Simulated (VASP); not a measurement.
# LiH (P1) in VASP: further runs

The runs below take LiH through single point, with PBE.

Everything below comes from runs of VASP 6.6.1. Logs are shortened: lines on timing, memory, paths and dates and some standing lists are left out, and cuts for length are marked.

**1. The cell of the first run**

The typed cell holds 16 atoms: a = 5.768 Å, b = 5.768 Å, c = 5.768 Å, α = 60.00°, β = 60.00°, γ = 60.00°.

**2. Single point, PBE**

INCAR

```
  ALGO = Normal
  EDIFF = 1E-6
  ENCUT = 650
  GGA = PE
  GGA_COMPAT = False
  ISIF = 2
  ISMEAR = -1
  ISYM = -1
  LASPH = True
  LCHARG = False
  LREAL = Auto
  LWAVE = False
  NBANDS = 30
  NELM = 120
  PREC = Accurate
  SIGMA = 0.0388
```

KPOINTS

```
explicit points
4
Reciprocal
  0.25000000   0.25000000   0.25000000 2
  0.25000000   0.25000000   0.75000000 2
  0.25000000   0.75000000   0.25000000 2
  0.25000000   0.75000000   0.75000000 2
```

POSCAR

```
LiH
1.0
   -4.0785050826     -4.0785050826      0.0000000000
   -4.0785050826      0.0000000000     -4.0785050826
    0.0000000000     -4.0785050826     -4.0785050826
Li H
8 8
Direct
    0.4746104175      0.4965044689      0.5242803323
   -0.0004364344      0.5140206908      0.4892537730
    0.5124354286     -0.0047025809      0.4794191647
   -0.0177129852      0.0017571389      0.5132541109
    0.4728686028      0.5225980983      0.0206281464
   -0.0205789862      0.5059283875      0.0517796339
    0.4845632064      0.0134145965     -0.0080550347
   -0.0148634117     -0.0058194117     -0.0039881034
    0.2191886443      0.2065148830      0.2502304102
    0.7139520341      0.2834590068      0.2761739846
    0.2193592951      0.7674522740      0.2616272331
    0.7476266275      0.7435952484      0.2339013881
    0.2536088540      0.2506651283      0.6935685852
    0.7652376145      0.2643916038      0.7098673267
    0.1953400778      0.7468051255      0.7777674505
    0.7450818225      0.7049666340      0.7595917958
```

Potentials or basis: VASP PAW PBE potentials, release 64 (Li_sv, H).

The run is started by

```sh
cat potpaw_PBE.64/Li_sv/POTCAR potpaw_PBE.64/H/POTCAR > POTCAR
mpirun -np 1 vasp_std > vasp.out
```

OUTCAR:

```text
EDIFF = 1E-6
   ENCUT = 650
   GGA = PE
   ISIF = 2
   ISMEAR = -1
   ISYM = -1
   LASPH = True
   LREAL = Auto
   NELM = 120
   PREC = Accurate

 ion  position               nearest neighbor table
   1  0.475  0.497  0.524-
   2  1.000  0.514  0.489-
   3  0.512  0.995  0.479-
   4  0.982  0.002  0.513-
   5  0.473  0.523  0.021-
   6  0.979  0.506  0.052-  12 1.72
   7  0.485  0.013  0.992-
   8  0.985  0.994  0.996-
   9  0.219  0.207  0.250-
  10  0.714  0.283  0.276-
  11  0.219  0.767  0.262-
  12  0.748  0.744  0.234-   6 1.72
  13  0.254  0.251  0.694-
  14  0.765  0.264  0.710-
  15  0.195  0.747  0.778-
  16  0.745  0.705  0.760-

IMPORTANT INFORMATION: All symmetrisations will be switched off!
NOSYMM: (Re-)initialisation of all symmetry stuff for point group C_1.

----------------------------------------------------------------------------------------

                                     Primitive cell

  volume of cell :     135.6854

  direct lattice vectors                    reciprocal lattice vectors
    -4.078505083 -4.078505083  0.000000000    -0.122593938 -0.122593938  0.122593938
    -4.078505083  0.000000000 -4.078505083    -0.122593938  0.122593938 -0.122593938
     0.000000000 -4.078505083 -4.078505083     0.122593938 -0.122593938 -0.122593938

  length of vectors
     5.767877202  5.767877202  5.767877202     0.212338930  0.212338930  0.212338930

  position of ions in fractional coordinates (direct lattice)
     0.474610418  0.496504469  0.524280332
     0.999563566  0.514020691  0.489253773
     0.512435429  0.995297419  0.479419165
     0.982287015  0.001757139  0.513254111
     0.472868603  0.522598098  0.020628146
     0.979421014  0.505928387  0.051779634
[... 8 lines left out ...]
     0.195340078  0.746805126  0.777767451
     0.745081822  0.704966634  0.759591796

  ion indices of the primitive-cell ions
   primitive index   ion index
                 1           1
                 2           2
                 3           3
                 4           4
                 5           5
                 6           6
[... 8 lines left out ...]
                15          15
                16          16

----------------------------------------------------------------------------------------

 KPOINTS: explicit points

Read explicit list of k-points.

 Found      4 k-points:

 Following reciprocal coordinates:
            Coordinates               Weight
  0.250000  0.250000  0.250000      0.250000
  0.250000  0.250000  0.750000      0.250000
  0.250000  0.750000  0.250000      0.250000
  0.250000  0.750000  0.750000      0.250000
   k-points           NKPTS =      4   k-points in BZ     NKDIM =      4   number of bands    NBANDS=     30
   number of dos      NEDOS =    301   number of ions     NIONS =     16
   total plane-waves  NPLWV = 110592
   dimension x,y,z NGX =    48 NGY =   48 NGZ =   48
   dimension x,y,z NGXF=    96 NGYF=   96 NGZF=   96
   ions per type =               8   8
   NGX,Y,Z   is equivalent  to a cutoff of  13.83, 13.83, 13.83 a.u.
   NGXF,Y,Z  is equivalent  to a cutoff of  27.67, 27.67, 27.67 a.u.
 SYSTEM =  unknown system
   PREC   = accura    normal or accurate (medium, high low for compatibility)
   ISTART =      0    job   : 0-new  1-cont  2-samecut
   ICHARG =      2    charge: 1-file 2-atom 10-const
   ISPIN  =      1    spin polarized calculation?
   LNONCOLLINEAR =      F non collinear calculations
   LSORBIT =      F    spin-orbit coupling
   LASPH  =      T    aspherical Exc in radial PAW
   ENCUT  =  650.0 eV  47.77 Ry    6.91 a.u.  11.99 11.99 11.99*2*pi/ulx,y,z
   NELM   =    120;   NELMIN=  2; NELMDL= -5     # of ELM steps
   EDIFF  = 0.1E-05   stopping-criterion for ELM
   LREAL  =      T    real-space projection
   EDIFFG = 0.1E-04   stopping-criterion for IOM
   NSW    =      0    number of steps for IOM
   IBRION =     -1    ionic relax: 0-MD 1-quasi-New 2-CG
   NFREE  =      0    steps in history (QN), initial steepest desc. (CG)
   ISIF   =      2    stress and relaxation
   ISYM   =     -1    0-nonsym 1-usesym 2-fastsym
   POTIM  = 0.5000    time-step for ionic-motion
   TEBEG  =    0.0;   TEEND  =   0.0 temperature during run
   PSTRESS=    0.0 pullay stress
   NELECT =      32.0000    total number of electrons
   NUPDOWN=      -1.0000    fix difference up-down
   EMIN   =  10.00;   EMAX   =-10.00  energy-range for DOS
   EFERMI =   0.00;   METHOD = LEGACY
   ISMEAR =    -1;   SIGMA  =   0.04  broadening in eV -4-tet -1-fermi 0-gaus
   EFERMI_NEDOS =   21; number of points for ismear=-14 and -15
   IALGO  =     38    algorithm
   IMIX   =      4    mixing-type and parameters
     AMIX     =   0.40;   BMIX     =  1.00
     AMIX_MAG =   1.60;   BMIX_MAG =  1.00
  volume/ion in A,a.u.               =       8.48        57.23
  Fermi-wavevector in a.u.,A,eV,Ry     =   1.011456  1.911375 13.919358  1.023044
  Thomas-Fermi vector in A             =   2.144507
   LORBIT       =      0    0 simple, 1 ext, 2 COOP (PROOUT), +10 PAW based schemes
   GGA     = PE    functional components
   LHFCALC =     F    Hartree Fock is set to
   AEXX    =    0.0000 exact exchange contribution
   IVDW    =     0    specifies the selected vdW correction
   LEPSILON=     F    determine dielectric tensor
   LRPA    =     F    only Hartree local field effects (RPA)
 non-spin polarized calculation
  energy-cutoff  :      650.00
  volume of cell :      135.69
 maximum number of plane-waves:      5107
 NGX is ok and might be reduce to    48

 number of electron      31.9999999 magnetization

 Free energy of the ion-electron system (eV)
  ---------------------------------------------------
  ext. energy  EPLUGINS =         0.00000000
  ---------------------------------------------------
  free energy    TOTEN  =       -48.32396809 eV

  energy without entropy =      -48.32396809  energy(sigma->0) =      -48.32396809

 E-fermi :   0.4136     XC(G=0):  -8.3306

 val. band max:       -0.5230174810   @ k =   0.2500   0.2500   0.2500
 cond. band min:       3.5821925153   @ k =   0.2500   0.2500   0.2500
 fundamental gap:      4.1052099963
 Fermi energy:         0.4136050767

 k-point     1 :       0.2500    0.2500    0.2500
  band No.  band energies     occupation
      1     -44.6663      2.00000
      2     -44.6540      2.00000
      3     -44.6046      2.00000
      4     -44.5811      2.00000
      5     -44.3512      2.00000
      6     -44.2875      2.00000
[... 20 lines left out ...]
     27      10.4990      0.00000
     28      10.6128      0.00000

 k-point     2 :       0.2500    0.2500    0.7500
  band No.  band energies     occupation
      1     -44.6651      2.00000
      2     -44.6541      2.00000
      3     -44.6040      2.00000
      4     -44.5824      2.00000
      5     -44.3510      2.00000
      6     -44.2878      2.00000
[... 20 lines left out ...]
     27       8.7778      0.00000
     28       9.2654      0.00000

 k-point     3 :       0.2500    0.7500    0.2500
  band No.  band energies     occupation
      1     -44.6645      2.00000
      2     -44.6544      2.00000
      3     -44.6054      2.00000
      4     -44.5812      2.00000
      5     -44.3511      2.00000
      6     -44.2877      2.00000
[... 20 lines left out ...]
     27       8.8979      0.00000
     28       8.9657      0.00000

 k-point     4 :       0.2500    0.7500    0.7500
  band No.  band energies     occupation
      1     -44.6653      2.00000
      2     -44.6540      2.00000
      3     -44.6035      2.00000
      4     -44.5828      2.00000
      5     -44.3506      2.00000
      6     -44.2878      2.00000
[... 20 lines left out ...]
     27       8.7541      0.00000
     28       9.2736      0.00000
 [bands above 28 left out]

------------------------ aborting loop because EDIFF is reached ----------------------------------------

  FORCE on cell =-STRESS in cart. coord.  units (eV):
  Direction    XX          YY          ZZ          XY          YZ          ZX
  --------------------------------------------------------------------------------------
  -------------------------------------------------------------------------------------
  Total       -0.8380457     -1.8157477      0.0880538      0.0172626     -0.0585605     -0.2270248
  in kB       -9.8956708    -21.4404093      1.0397426      0.2038370     -0.6914840     -2.6807159
  external PRESSURE =     -10.0987792 kB  Pullay stress =       0.0000000 kB

 VOLUME and BASIS-vectors are now :
 -----------------------------------------------------------------------------
  energy-cutoff  :      650.00
  volume of cell :      135.69
      direct lattice vectors                 reciprocal lattice vectors
    -4.078505083 -4.078505083  0.000000000    -0.122593938 -0.122593938  0.122593938
    -4.078505083  0.000000000 -4.078505083    -0.122593938  0.122593938 -0.122593938
     0.000000000 -4.078505083 -4.078505083     0.122593938 -0.122593938 -0.122593938

 POSITION                                       TOTAL-FORCE (eV/Angst)
 -----------------------------------------------------------------------------------
     -3.96070     -4.07398     -4.16328        -0.057221      0.079220      0.052443
     -6.17316     -6.07215     -4.09186         0.389729     -0.213512     -0.145589
     -6.14930     -4.04528     -6.01464         0.146580      0.026639     -0.282446
     -4.01343     -6.09957     -2.10048         0.071223      0.063230      0.104625
     -4.06002     -2.01273     -2.21555        -0.119476     -0.092342      0.289290
     -6.05801     -4.20576     -2.27461         0.265559      0.482110      0.667348
[... 8 lines left out ...]
     -3.84254     -3.96882     -6.21798        -0.274699     -0.276657      0.222930
     -5.91403     -6.13682     -5.97321        -0.316284      0.300878     -0.375534
 -----------------------------------------------------------------------------------
    total drift:                               -0.001236      0.001482     -0.010751

  FREE ENERGIE OF THE ION-ELECTRON SYSTEM (eV)
  ---------------------------------------------------
  free  energy   TOTEN  =       -48.3239680862 eV

  energy  without entropy=      -48.3239680862  energy(sigma->0) =      -48.32396809
```

It took 52 s on 1 thread of Intel Xeon Platinum 8488C (Sapphire Rapids), shared host; peak memory 0.31 GiB.

Results:

| Quantity | Value |
| --- | --- |
| Free energy | -48.3240 eV |
| Pressure | -1.0 GPa |
| Largest force | 0.865 eV/Å |
| Band gap on the k mesh | 4.11 eV |

Forces in eV/Å, atoms in the order of the input:
```
Li  -0.057  0.079  0.052
Li   0.390 -0.214 -0.146
Li   0.147  0.027 -0.282
Li   0.071  0.063  0.105
Li  -0.119 -0.092  0.289
Li   0.266  0.482  0.667
Li   0.143  0.032  0.133
Li  -0.388  0.110 -0.136
H   -0.712 -0.183 -0.252
H    0.185  0.118  0.575
H    0.053  0.086  0.320
H   -0.094  0.020 -0.629
H    0.175 -0.424 -0.235
H    0.531 -0.128 -0.309
H   -0.275 -0.277  0.223
H   -0.316  0.301 -0.376
```

Stress tensor (GPa, compression positive):
```
-0.99  0.02 -0.27
 0.02 -2.14 -0.07
-0.27 -0.07  0.10
```

Caveat: the atoms stand as in a frame of molecular dynamics; a shifted mesh leaves out Γ, where band edges can lie.

**3. Single point, PBE**

INCAR

```
SYSTEM = LiH
PREC = Accurate ; ENCUT = 650
EDIFF = 1E-6 ; ISMEAR = -1
SIGMA = 0.0388 ; LREAL = Auto
LASPH = .True. ; NELM = 120
ALGO = Normal ; ISIF = 2
LWAVE = .False. ; LCHARG = .False.
GGA = PE ; NBANDS = 30
GGA_COMPAT = .False. ; ISYM = -1
```

KPOINTS is that of step 2.

POSCAR

```
LiH
1.0
   -4.0785050826     -4.0785050826      0.0000000000
   -4.0785050826      0.0000000000     -4.0785050826
    0.0000000000     -4.0785050826     -4.0785050826
Li H
8 8
Direct
    0.4774721278      0.4812955875      0.5390640579
    0.0036892194      0.4706434002      0.5258673108
    0.4837912323      0.0019857766      0.5069891929
   -0.0245912407     -0.0007285758      0.5003246186
    0.5003670361      0.4957042983      0.0218017382
   -0.0117459704      0.5077919380      0.0012639435
    0.4788864941      0.0290898252      0.0279705426
   -0.0301747816      0.0028608521      0.0295586244
    0.1948255510      0.3162232175      0.2446952939
    0.7712271865      0.2316010354      0.2110260948
    0.2439891529      0.8106433443      0.2367904368
    0.7403744605      0.7356489545      0.2914665977
    0.2427774344      0.2580938306      0.7787215991
    0.7279388991      0.2254138419      0.7520832849
    0.2834762926      0.7228843511      0.7499192567
    0.7254667924      0.7484369734      0.7480456535
```

Potentials or basis: VASP PAW PBE potentials, release 64 (Li_sv, H).

The run is started by

```sh
cat potpaw_PBE.64/Li_sv/POTCAR potpaw_PBE.64/H/POTCAR > POTCAR
mpirun -np 1 vasp_std > vasp.out
```

Run time: 48 s. Hardware: 1 thread of Intel Xeon Platinum 8488C (Sapphire Rapids), shared host; peak memory 0.31 GiB.

Results (log left out):

```
Free energy            : -48.2701 eV
Pressure               : -1.0 GPa
Largest force          : 0.958 eV/Å
Band gap on the k mesh : 4.11 eV
```

Forces in eV/Å, atoms in the order of the input:
```
Li  -0.503  0.101 -0.088
Li   0.034  0.448 -0.357
Li   0.220 -0.363  0.076
Li  -0.004 -0.121 -0.060
Li  -0.163  0.458 -0.120
Li  -0.022  0.024 -0.180
Li   0.306  0.092  0.313
Li  -0.067 -0.237  0.706
H    0.050 -0.732  0.437
H    0.192  0.038 -0.938
H    0.523 -0.229  0.317
H   -0.195  0.393  0.131
H    0.058  0.388  0.340
H   -0.349 -0.308 -0.139
H    0.156  0.391 -0.418
H   -0.235 -0.343 -0.019
```

Stress tensor (GPa, compression positive):
```
-1.24  0.02 -0.28
 0.02 -1.61  0.01
-0.28  0.01 -0.05
```

Levels at points of the mesh, in eV from the valence-band top:
```tsv
k point	band 14	band 15	band 16	band 17	band 18	band 19
(0.25, 0.25, 0.25)	-0.46	-0.20	0.00	4.11	4.43	4.80
```

Caveat: the atoms stand as in a frame of molecular dynamics; a shifted mesh leaves out Γ, where band edges can lie.

**4. Single point, PBE**

INCAR

```
PREC = Accurate
ENCUT = 650
EDIFF = 1E-6
ISMEAR = -1
SIGMA = 0.0388
LREAL = Auto
LASPH = True
NELM = 120
ALGO = Normal
ISIF = 2
LWAVE = False
LCHARG = True
GGA = PE
LELF = True
LVHAR = True
NBANDS = 30
GGA_COMPAT = False
ISYM = -1
```

KPOINTS is that of step 3.

POSCAR

```
LiH
1.0
   -4.0785050826     -4.0785050826      0.0000000000
   -4.0785050826      0.0000000000     -4.0785050826
    0.0000000000     -4.0785050826     -4.0785050826
Li H
8 8
Direct
    0.4876135887      0.4803756426      0.5282949160
   -0.0304996555      0.4793052749      0.5335030743
    0.4699117596      0.0252907617      0.5361892301
   -0.0071746876     -0.0395385066      0.5143252141
    0.4941266369      0.5138564149      0.0071062802
   -0.0150819967      0.5529285742     -0.0198722322
    0.5067225511     -0.0052630804      0.0736008645
   -0.0254751429     -0.0125297135      0.0645862871
    0.2966982940      0.2665367526      0.2444063400
    0.7705505906      0.2143524361      0.2691114704
    0.2684745949      0.7536146058      0.2415517402
    0.7419596001      0.7595903247      0.2678699616
    0.2651162566      0.2253149086      0.7969807403
    0.7350709241      0.2515128654      0.7793626428
    0.2429551956      0.7909106240      0.7303004262
    0.7373992282      0.7679614066      0.7614249430
```

The run is started by

```sh
cat potpaw_PBE.64/Li_sv/POTCAR potpaw_PBE.64/H/POTCAR > POTCAR
mpirun -np 1 vasp_std > vasp.out
```

Wall time 46 s (1 thread of Intel Xeon Platinum 8488C (Sapphire Rapids), shared host); peak memory 0.31 GiB.

The run converged. Its results:

```yaml
Free_energy: -48.3142 eV
Pressure: -0.8 GPa
Largest_force: 0.911 eV/Å
Band_gap_on_the_k_mesh: 4.35 eV
```

Forces in eV/Å, atoms in the order of the input:
```
Li  -0.142 -0.088 -0.016
Li  -0.203 -0.069  0.137
Li   0.030 -0.127  0.137
Li  -0.435  0.053 -0.365
Li  -0.027 -0.056 -0.035
Li   0.364 -0.546  0.193
Li   0.023  0.882  0.227
Li  -0.518  0.186  0.405
H    0.464  0.163 -0.346
H   -0.150  0.122 -0.562
H    0.243 -0.194 -0.247
H    0.083 -0.361  0.232
H   -0.152  0.490 -0.172
H   -0.130  0.005  0.070
H    0.427 -0.230  0.101
H    0.124 -0.231  0.242
```

Stress tensor (GPa, compression positive):
```
-0.38  0.12 -0.04
 0.12 -1.05  0.05
-0.04  0.05 -0.90
```

Levels at points of the mesh, in eV from the valence-band top:
| k point | band 12 | band 13 | band 14 | band 15 | band 16 | band 17 | band 18 | band 19 | band 20 | band 21 |
| --- | --- | --- | --- | --- | --- | --- | --- | --- | --- | --- |
| (0.25, 0.25, 0.25) | -1.75 | -1.65 | -0.32 | -0.19 | 0.00 | 4.35 | 4.59 | 4.68 | 5.40 | 5.58 |

Caveat: the atoms stand as in a frame of molecular dynamics; a shifted mesh leaves out Γ, where band edges can lie.

**5. The runs side by side**

| cell | gap on the mesh (eV) | pressure (GPa) | largest force (eV/Å) |
| --- | --- | --- | --- |
| as given, atomic positions A | 4.11 | -1.0 | 0.87 |
| as given, atomic positions B | 4.11 | -1.0 | 0.96 |
| as given, atomic positions C | 4.35 | -0.8 | 0.91 |

Alike in all rows: task single point; level PBE; potentials or basis VASP PAW PBE potentials, release 64 (Li_sv, H); no spin polarisation; k mesh 2 × 2 × 2, shifted; cutoff (eV) 650; smearing fermi-dirac 0.0388 eV.

Caveats: the atoms stand as in a frame of molecular dynamics; a shifted mesh leaves out Γ, where band edges can lie.

Total energies depend on the potentials used, so only differences within one code and one set of settings carry meaning.
